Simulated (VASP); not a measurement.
## SiB6: single point with PBE

The system is SiB6.

```
Si B
1.0
    -3.32389    0.00000    0.00000
     1.66194   -2.91763    0.00000
     0.00000    0.00000    5.89501
Si B
1 6
Direct
  0.50000 0.00000 0.50000
  0.50000 0.50000 0.25897
  0.00000 0.50000 0.74103
  0.00000 0.50000 0.25897
  0.50000 0.50000 0.74103
  0.33707 0.67413 0.00000
  0.66293 0.32587 0.00000
```

| Item | Value |
| --- | --- |
| Program | VASP 6.6.1 |
| Task | single point |
| Functional | PBE |
| Potentials or basis | VASP PAW PBE potentials, release 64 (Si, B) |
| Cutoff | 500 eV |
| k mesh | 8 × 8 × 4 |
| Occupations | gaussian, width 0.2 eV |
| Spin | no spin polarisation |

```
Pressure               : 0.0 GPa
Largest force          : 0.055 eV/Å
Band gap on the k mesh : zero (bands 11 and 12 overlap by 3.23 eV)
```

Forces on the atoms (eV/Å):
```
Si   0.000  0.000  0.000
B    0.000  0.000 -0.055
B    0.000  0.000  0.055
B    0.000  0.000 -0.055
B    0.000  0.000  0.055
B    0.000  0.004  0.000
B    0.000 -0.004  0.000
```

Stress tensor (GPa, compression positive):
```
-0.15  0.00  0.00
 0.00 -0.10  0.00
 0.00  0.00  0.36
```

Levels at points of the mesh, in eV from the Fermi level:
| k point | band 8 | band 9 | band 10 | band 11 | band 12 | band 13 | band 14 | band 15 |
| --- | --- | --- | --- | --- | --- | --- | --- | --- |
| (0.00, 0.00, 0.00) | -1.83 | -1.79 | -0.07 | 0.72 | 2.03 | 2.55 | 3.87 | 4.16 |
| (0.50, 0.00, 0.00) | -3.32 | -1.69 | -1.27 | -0.47 | -0.26 | 0.38 | 2.34 | 3.17 |
| (0.00, 0.50, 0.00) | -5.29 | -4.61 | -2.72 | -1.06 | 2.35 | 3.74 | 3.81 | 4.48 |
| (0.00, 0.00, 0.50) | -1.80 | -1.07 | -1.01 | 1.39 | 2.05 | 2.45 | 3.66 | 4.45 |
| (0.50, 0.00, 0.50) | -4.27 | -4.10 | -2.46 | -2.06 | -1.84 | 1.96 | 4.91 | 5.72 |
| (0.00, 0.50, 0.50) | -5.26 | -5.18 | -2.61 | -1.36 | -0.90 | 4.31 | 4.32 | 5.73 |

Wall time 50 s on 1 thread of Intel Xeon 8481C (shared host), peak memory 0.2 GiB.
